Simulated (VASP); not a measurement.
# Al2Pt (P-6m2) in VASP: single point with PBE

Aim: the single point of Al2Pt with PBE.

All numbers are computed with VASP 6.6.1; they aren't measurements. Logs are shortened: lines on timing, memory, paths and dates and some standing lists are left out, and cuts for length are marked.

### Step 1. The cell of the first run

It takes space group P-6m2 (No. 187, hexagonal). Conventional cell: a = 5.522 Å, b = 5.522 Å, c = 6.210 Å, α = 90.00°, β = 90.00°, γ = 120.00°. Within 3.2 Å of Al (site symmetry mm2) lie 2 Pt at 2.44 Å and 6 Al at 2.69 to 2.83 Å. Within 3.7 Å of Al (site symmetry -6m2) lie 6 Al at 2.76 Å and 6 Pt at 3.66 Å. Pt (site symmetry 3m) has 3 Al at 2.44 Å and 1 Pt at 2.60 Å within 3.2 Å.

The cell was generated, and may not be a known phase.

### Step 2. Single point, PBE

The input, INCAR:

```
  PREC = Accurate
  ENCUT = 500
  EDIFF = 1E-6
  ISMEAR = 0
  SIGMA = 0.2
  LREAL = F
  LASPH = T
  NELM = 120
  ALGO = Normal
  ISIF = 2
  LWAVE = F
  LCHARG = T
  GGA = PE
  LELF = T
  LVHAR = T
  NBANDS = 25
  GGA_COMPAT = F
```

The input, KPOINTS:

```
Automatic mesh
0
Gamma
  4 4 3
```

The input, POSCAR:

```
Al2Pt
1.0
    5.5219379131      0.0000000000      0.0000000000
   -2.7609689566      4.7821385109      0.0000000000
    0.0000000000      0.0000000000      6.2095682383
Al Pt
4 2
Direct
    0.8291324524      0.1708675476      0.0000000000
    0.8291324524      0.6582649048      0.0000000000
    0.3417350952      0.1708675476      0.0000000000
    0.3333333333      0.6666666667      0.0000000000
    0.0000000000      0.0000000000      0.7091636152
    0.0000000000      0.0000000000      0.2908363848
```

Potentials or basis: VASP PAW PBE potentials, release 64 (Al, Pt).

Command:

```bash
$ cat potpaw_PBE.64/Al/POTCAR potpaw_PBE.64/Pt/POTCAR > POTCAR
$ mpirun -np 1 vasp_std > vasp.out
```

OUTCAR:

```text
PREC = Accurate
   ENCUT = 500
   EDIFF = 1E-6
   ISMEAR = 0
   LREAL = F
   LASPH = T
   NELM = 120
   ISIF = 2
   GGA = PE

 ion  position               nearest neighbor table
   1  0.829  0.171  0.000-   5 2.44   6 2.44   3 2.69   2 2.69   4 2.76   4 2.76   3 2.83   2 2.83

   2  0.829  0.658  0.000-   5 2.44   6 2.44   3 2.69   1 2.69   4 2.76   4 2.76   3 2.83   1 2.83

   3  0.342  0.171  0.000-   5 2.44   6 2.44   1 2.69   2 2.69   4 2.76   4 2.76   1 2.83   2 2.83

   4  0.333  0.667  0.000-   2 2.76   3 2.76   1 2.76   1 2.76   2 2.76   3 2.76
   5  0.000  0.000  0.709-   3 2.44   1 2.44   2 2.44   6 2.60
   6  0.000  0.000  0.291-   3 2.44   1 2.44   2 2.44   5 2.60

  LATTYP: Found a hexagonal cell.
 ALAT       =     5.5219379131
 C/A-ratio  =     1.1245269932

  Lattice vectors:

 A1 = (   5.5219379131,   0.0000000000,   0.0000000000)
 A2 = (  -2.7609689566,   4.7821385109,   0.0000000000)
 A3 = (   0.0000000000,   0.0000000000,   6.2095682383)

Analysis of symmetry for initial positions (statically):
=====================================================================
 Subroutine PRICEL returns:
 Original cell was already a primitive cell.

 Routine SETGRP: Setting up the symmetry group for a
 hexagonal supercell.

 Subroutine GETGRP returns: Found 12 space group operations
 (whereof 12 operations were pure point group operations)
 out of a pool of 24 trial point group operations.

The static configuration has the point symmetry D_3h.

Analysis of symmetry for dynamics (positions and initial velocities):
=====================================================================
 Subroutine PRICEL returns:
 Original cell was already a primitive cell.

 Routine SETGRP: Setting up the symmetry group for a
 hexagonal supercell.

 Subroutine GETGRP returns: Found 12 space group operations
 (whereof 12 operations were pure point group operations)
 out of a pool of 24 trial point group operations.

The dynamic configuration has the point symmetry D_3h.

 Subroutine INISYM returns: Found 12 space group operations
 (whereof 12 operations are pure point group operations),
 and found     1 'primitive' translations

----------------------------------------------------------------------------------------

                                     Primitive cell

  volume of cell :     163.9740

  direct lattice vectors                    reciprocal lattice vectors
     5.521937913  0.000000000  0.000000000     0.181095843  0.104555734  0.000000000
    -2.760968957  4.782138511  0.000000000     0.000000000  0.209111467  0.000000000
     0.000000000  0.000000000  6.209568238     0.000000000  0.000000000  0.161041793

  length of vectors
     5.521937913  5.521937913  6.209568238     0.209111467  0.209111467  0.161041793

  position of ions in fractional coordinates (direct lattice)
     0.829132452  0.170867548  0.000000000
     0.829132452  0.658264905  0.000000000
     0.341735095  0.170867548  0.000000000
     0.333333333  0.666666667  0.000000000
     0.000000000  0.000000000  0.709163615
     0.000000000  0.000000000  0.290836385

  ion indices of the primitive-cell ions
   primitive index   ion index
                 1           1
                 2           2
                 3           3
                 4           4
                 5           5
                 6           6

----------------------------------------------------------------------------------------

 KPOINTS: Automatic mesh

Automatic generation of k-mesh.
 Grid dimensions read from file:
 generate k-points for:    4    4    3

 Generating k-lattice:

  Cartesian coordinates                     Fractional coordinates (reciprocal lattice)
     0.045273961  0.026138933  0.000000000     0.250000000  0.000000000  0.000000000
     0.000000000  0.052277867  0.000000000     0.000000000  0.250000000  0.000000000
     0.000000000  0.000000000  0.053680598     0.000000000  0.000000000  0.333333333

  Length of vectors
     0.052277867  0.052277867  0.053680598

  Shift w.r.t. Gamma in fractional coordinates (k-lattice)
     0.000000000  0.000000000  0.000000000

 Subroutine IBZKPT returns following result:
 ===========================================

 Found      8 irreducible k-points:

 Following reciprocal coordinates:
            Coordinates               Weight
  0.000000  0.000000  0.000000      1.000000
  0.250000  0.000000  0.000000      6.000000
  0.500000  0.000000  0.000000      3.000000
  0.250000  0.250000  0.000000      6.000000
  0.000000  0.000000  0.333333      2.000000
  0.250000  0.000000  0.333333     12.000000
  0.500000  0.000000  0.333333      6.000000
  0.250000  0.250000  0.333333     12.000000
   k-points           NKPTS =      8   k-points in BZ     NKDIM =      8   number of bands    NBANDS=     25
   number of dos      NEDOS =    301   number of ions     NIONS =      6
   total plane-waves  NPLWV =  76800
   dimension x,y,z NGX =    40 NGY =   40 NGZ =   48
   dimension x,y,z NGXF=    80 NGYF=   80 NGZF=   96
   ions per type =               4   2
   NGX,Y,Z   is equivalent  to a cutoff of  12.04, 12.04, 12.85 a.u.
   NGXF,Y,Z  is equivalent  to a cutoff of  24.09, 24.09, 25.70 a.u.
 SYSTEM =  unknown system
   PREC   = accura    normal or accurate (medium, high low for compatibility)
   ISTART =      0    job   : 0-new  1-cont  2-samecut
   ICHARG =      2    charge: 1-file 2-atom 10-const
   ISPIN  =      1    spin polarized calculation?
   LNONCOLLINEAR =      F non collinear calculations
   LSORBIT =      F    spin-orbit coupling
   LASPH  =      T    aspherical Exc in radial PAW
   ENCUT  =  500.0 eV  36.75 Ry    6.06 a.u.  10.07 10.07 11.32*2*pi/ulx,y,z
   NELM   =    120;   NELMIN=  2; NELMDL= -5     # of ELM steps
   EDIFF  = 0.1E-05   stopping-criterion for ELM
   LREAL  =      F    real-space projection
   EDIFFG = 0.1E-04   stopping-criterion for IOM
   NSW    =      0    number of steps for IOM
   IBRION =     -1    ionic relax: 0-MD 1-quasi-New 2-CG
   NFREE  =      0    steps in history (QN), initial steepest desc. (CG)
   ISIF   =      2    stress and relaxation
   ISYM   =      2    0-nonsym 1-usesym 2-fastsym
   POTIM  = 0.5000    time-step for ionic-motion
   TEBEG  =    0.0;   TEEND  =   0.0 temperature during run
   PSTRESS=    0.0 pullay stress
   NELECT =      32.0000    total number of electrons
   NUPDOWN=      -1.0000    fix difference up-down
   EMIN   =  10.00;   EMAX   =-10.00  energy-range for DOS
   EFERMI =   0.00;   METHOD = LEGACY
   ISMEAR =     0;   SIGMA  =   0.20  broadening in eV -4-tet -1-fermi 0-gaus
   EFERMI_NEDOS =   21; number of points for ismear=-14 and -15
   IALGO  =     38    algorithm
   IMIX   =      4    mixing-type and parameters
     AMIX     =   0.40;   BMIX     =  1.00
     AMIX_MAG =   1.60;   BMIX_MAG =  1.00
  volume/ion in A,a.u.               =      27.33       184.43
  Fermi-wavevector in a.u.,A,eV,Ry     =   0.949583  1.794453 12.268492  0.901709
  Thomas-Fermi vector in A             =   2.077880
   LORBIT       =      0    0 simple, 1 ext, 2 COOP (PROOUT), +10 PAW based schemes
   GGA     = PE    functional components
   LHFCALC =     F    Hartree Fock is set to
   AEXX    =    0.0000 exact exchange contribution
   IVDW    =     0    specifies the selected vdW correction
   LEPSILON=     F    determine dielectric tensor
   LRPA    =     F    only Hartree local field effects (RPA)
 non-spin polarized calculation
 Gauss-broadening in eV      SIGMA  =   0.20
  energy-cutoff  :      500.00
  volume of cell :      163.97
 maximum number of plane-waves:      4182
   NGX = 21   NGY = 21   NGZ = 23

 number of electron      32.0000003 magnetization

 Free energy of the ion-electron system (eV)
  ---------------------------------------------------
  ext. energy  EPLUGINS =         0.00000000
  ---------------------------------------------------
  free energy    TOTEN  =       -26.27455463 eV

  energy without entropy =      -26.21100892  energy(sigma->0) =      -26.24278178

 E-fermi :   3.2264     XC(G=0):  -8.2058

 val. band max:        3.1786593250   @ k =   0.2500   0.2500   0.0000
 cond. band min:       3.2850521419   @ k =   0.2500   0.0000   0.3333
 fundamental gap:      0.1063928168
 Fermi energy:         3.2263897268

 k-point     1 :       0.0000    0.0000    0.0000
  band No.  band energies     occupation
      1      -6.0305      2.00000
      2      -2.2451      2.00000
      3      -1.5618      2.00000
      4      -1.5618      2.00000
      5      -0.3163      2.00000
      6      -0.3163      2.00000
[... 17 lines left out ...]
     24       8.8600      0.00000
     25       8.8600      0.00000

 k-point     2 :       0.2500    0.0000    0.0000
  band No.  band energies     occupation
      1      -5.6856      2.00000
      2      -3.0470      2.00000
      3      -1.8140      2.00000
      4      -1.6298      2.00000
      5      -0.7086      2.00000
      6       0.0510      2.00000
[... 17 lines left out ...]
     24       8.5686      0.00000
     25       8.9690      0.00000

 k-point     3 :       0.5000    0.0000    0.0000
  band No.  band energies     occupation
      1      -5.0096      2.00000
      2      -4.0952      2.00000
      3      -1.9974      2.00000
      4      -1.9451      2.00000
      5      -0.3168      2.00000
      6      -0.0249      2.00000
[... 17 lines left out ...]
     24       6.9117      0.00000
     25       8.7948      0.00000

 k-point     4 :       0.2500    0.2500    0.0000
  band No.  band energies     occupation
      1      -5.0929      2.00000
      2      -3.6467      2.00000
      3      -3.0483      2.00000
      4      -0.9523      2.00000
      5      -0.7017      2.00000
      6      -0.0918      2.00000
[... 17 lines left out ...]
     24       8.0661      0.00000
     25       8.5162      0.00000

 k-point     5 :       0.0000    0.0000    0.3333
  band No.  band energies     occupation
      1      -5.8776      2.00000
      2      -1.8400      2.00000
      3      -1.2736      2.00000
      4      -1.2736      2.00000
      5      -0.8255      2.00000
      6      -0.2217      2.00000
[... 17 lines left out ...]
     24       8.6349      0.00000
     25       8.6349      0.00000

 k-point     6 :       0.2500    0.0000    0.3333
  band No.  band energies     occupation
      1      -5.5133      2.00000
      2      -2.7878      2.00000
      3      -1.6007      2.00000
      4      -1.4816      2.00000
      5      -0.7966      2.00000
      6      -0.3821      2.00000
[... 17 lines left out ...]
     24       9.0673      0.00000
     25       9.1194      0.00000

 k-point     7 :       0.5000    0.0000    0.3333
  band No.  band energies     occupation
      1      -4.7089      2.00000
      2      -4.0679      2.00000
      3      -1.8185      2.00000
      4      -1.7385      2.00000
      5      -0.7169      2.00000
      6      -0.3832      2.00000
[... 17 lines left out ...]
     24       7.5670      0.00000
     25       8.9511      0.00000

 k-point     8 :       0.2500    0.2500    0.3333
  band No.  band energies     occupation
      1      -4.8444      2.00000
      2      -3.4912      2.00000
      3      -2.9972      2.00000
      4      -1.0461      2.00000
      5      -0.5025      2.00000
      6      -0.3729      2.00000
[... 17 lines left out ...]
     24       8.4597      0.00000
     25       8.7759      0.00000

------------------------ aborting loop because EDIFF is reached ----------------------------------------

  FORCE on cell =-STRESS in cart. coord.  units (eV):
  Direction    XX          YY          ZZ          XY          YZ          ZX
  --------------------------------------------------------------------------------------
  -------------------------------------------------------------------------------------
  Total       -0.2052260     -0.2052260      0.0979154      0.0000000     -0.0000000      0.0000000
  in kB       -2.0052468     -2.0052468      0.9567233      0.0000000     -0.0000000      0.0000000
  external PRESSURE =      -1.0179234 kB  Pullay stress =       0.0000000 kB

 VOLUME and BASIS-vectors are now :
 -----------------------------------------------------------------------------
  energy-cutoff  :      500.00
  volume of cell :      163.97
      direct lattice vectors                 reciprocal lattice vectors
     5.521937913  0.000000000  0.000000000     0.181095843  0.104555734  0.000000000
    -2.760968957  4.782138511  0.000000000     0.000000000  0.209111467  0.000000000
     0.000000000  0.000000000  6.209568238     0.000000000  0.000000000  0.161041793

 POSITION                                       TOTAL-FORCE (eV/Angst)
 -----------------------------------------------------------------------------------
      4.10666      0.81711      0.00000         0.003257     -0.001880      0.000000
      2.76097      3.14791      0.00000        -0.000000      0.003761      0.000000
      1.41528      0.81711      0.00000        -0.003257     -0.001880      0.000000
     -0.00000      3.18809      0.00000         0.000000     -0.000000      0.000000
      0.00000      0.00000      4.40360        -0.000000     -0.000000     -0.031333
      0.00000      0.00000      1.80597        -0.000000     -0.000000      0.031333
 -----------------------------------------------------------------------------------
    total drift:                                0.000000     -0.000000      0.000000

  FREE ENERGIE OF THE ION-ELECTRON SYSTEM (eV)
  ---------------------------------------------------
  free  energy   TOTEN  =       -26.2745546278 eV

  energy  without entropy=      -26.2110089248  energy(sigma->0) =      -26.24278178
```

Run time: 17 s. Hardware: 1 thread of AMD EPYC 9R45 (Zen 5), shared host; peak memory 0.22 GiB.

What came out:

```
Free energy            : -26.2746 eV
Pressure               : -0.1 GPa
Largest force          : 0.031 eV/Å
Band gap on the k mesh : zero (bands 16 and 17 overlap by 0.70 eV)
```

Forces on the atoms (eV/Å):
```
Al   0.003 -0.002  0.000
Al   0.000  0.004  0.000
Al  -0.003 -0.002  0.000
Al   0.000  0.000  0.000
Pt   0.000  0.000 -0.031
Pt   0.000  0.000  0.031
```

Caveat: spin-orbit coupling is left out, which moves the levels of the heavy elements.

The gap in the log of VASP goes by the Fermi energy; the results here count the filled bands.